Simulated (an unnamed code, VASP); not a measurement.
Si2Ni: VASP beside the unnamed code

```
CELL_PARAMETERS angstrom
3.85123 0.00000 0.00000
-1.92562 3.33526 0.00000
0.00000 0.00000 34.43939
ATOMIC_POSITIONS crystal
Si 0.00000 0.00000 0.20783
Si 0.33333 0.66667 0.24909
Si 0.66667 0.33333 0.29550
Si 0.00000 0.00000 0.34073
Si 0.33333 0.66667 0.38643
Si 0.66667 0.33333 0.43148
Si 0.00000 0.00000 0.47748
Si 0.33333 0.66667 0.52252
Si 0.66667 0.33333 0.56853
Si 0.00000 0.00000 0.61357
Si 0.33333 0.66667 0.65927
Si 0.66667 0.33333 0.70450
Si 0.00000 0.00000 0.75091
Si 0.33333 0.66667 0.79217
Ni 0.66667 0.33333 0.22807
Ni 0.33333 0.66667 0.31790
Ni 0.00000 0.00000 0.40916
Ni 0.66667 0.33333 0.50000
Ni 0.33333 0.66667 0.59084
Ni 0.00000 0.00000 0.68210
Ni 0.66667 0.33333 0.77193
```

Alike in both runs: functional PBE; k mesh 8 × 8 × 1; occupations methfessel-paxton of order 1, width 0.1 eV; no spin polarisation.

The unnamed code relaxed the structure, and its values are those at the end. VASP's run is a single point on that final structure, the one shown.

|  | VASP | unnamed code |
| --- | --- | --- |
| version | VASP 6.6.1 | unnamed code |
| potentials or method | VASP PAW PBE potentials, release 64 (Si, Ni) | scalar-relativistic, plane waves, PAW |
| plane-wave cutoff (eV) | 520 | 420 |
| valence electrons in the cell | 126 | 182 |

|  | VASP | unnamed code | unnamed code less VASP |
| --- | --- | --- | --- |
| gap on the k mesh at the Fermi level (eV) | none | none | - |
| rms of the force components (eV/Å) | 0.016 | 0.016 | 0.0000 |

A gap of «none» marks a metal or a gap that the smearing closes. The functional is the same, so the differences come from potentials, cutoffs and numerics. VASP's potentials hold 126 valence electrons a cell and the unnamed code's 182, so a difference there can come from the potentials and not from the codes. The unnamed code's warnings: structure snapped to symmetry.

Time and hardware:

- unnamed code: 62 s of wall time on 4 threads of an Arm Neoverse V1, started by `dft run input.yaml --threads 4 --pin off --max-ram 11264MiB --backend cpu --events-out ev --progress --plain --runs-dir out`.

Each run was timed once on a shared host, so it is rough. The unnamed code's time covers its whole relaxation, of 3 steps. The unnamed code was a development build. These times show the scale of the cost.
